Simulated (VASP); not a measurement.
Input of a VASP 6.6.1 run:

The input INCAR:

```
SYSTEM = B4Sb3P
ALGO     = Normal         ! electronic algorithm
EDIFF    = 1E-6           ! SCF threshold, eV
ENCUT    = 500            ! plane-wave cutoff, eV
GGA      = PE             ! functional
GGA_COMPAT= .FALSE.      
ISIF     = 2              ! what is computed and relaxed
ISMEAR   = -1             ! smearing method
LASPH    = .TRUE.         ! aspherical terms in the spheres
LCHARG   = .FALSE.        ! write CHGCAR
LREAL    = .FALSE.        ! projectors in reciprocal space
LWAVE    = .FALSE.        ! write WAVECAR
NBANDS   = 26             ! bands
NELM     = 120            ! most SCF steps
PREC     = Accurate       ! precision mode
SIGMA    = 0.02           ! smearing width, eV
```

File KPOINTS:

```
k-points
0
G
  6 6 2
  0 0 0
```

File POSCAR:

```
B4Sb3P
1.0
    3.5962136571      0.0000000000      0.0000000000
    0.0000000000      3.5962136571      0.0000000000
    0.0000000000      0.0000000000     10.2229074030
P B Sb
1 4 3
Direct
    0.0000000000      0.0000000000      0.0000000000
    0.0000000000      0.5000000000      0.8967539854
    0.5000000000      0.0000000000      0.6315166738
    0.0000000000      0.5000000000      0.3684833262
    0.5000000000      0.0000000000      0.1032460146
    0.5000000000      0.5000000000      0.7627916585
    0.0000000000      0.0000000000      0.5000000000
    0.5000000000      0.5000000000      0.2372083415
```

Potentials or basis: VASP PAW PBE potentials, release 64 (P, B, Sb).

Command:

```sh
$ cat potpaw_PBE.64/P/POTCAR potpaw_PBE.64/B/POTCAR potpaw_PBE.64/Sb/POTCAR > POTCAR
$ mpirun -np 1 vasp_std > vasp.out
```

(1) Predict the largest force.

(2) Predict the pressure.

(3) What does it give for the band gap on the k mesh?

Results:

(1) 0.064 eV/Å.

(2) 0.5 GPa.

(3) 0.18 eV (least direct gap 0.24 eV).

Caveat: semilocal functionals underestimate gaps, and a narrow one can read as zero; spin-orbit coupling is left out, which moves the levels of the heavy elements.

The PBE single point behind this (8 atoms in its input) took 55 s of wall time on one MPI rank of Intel Xeon Platinum 8259CL (Skylake/Cascade Lake). The host was shared with other jobs, which can slow a run.
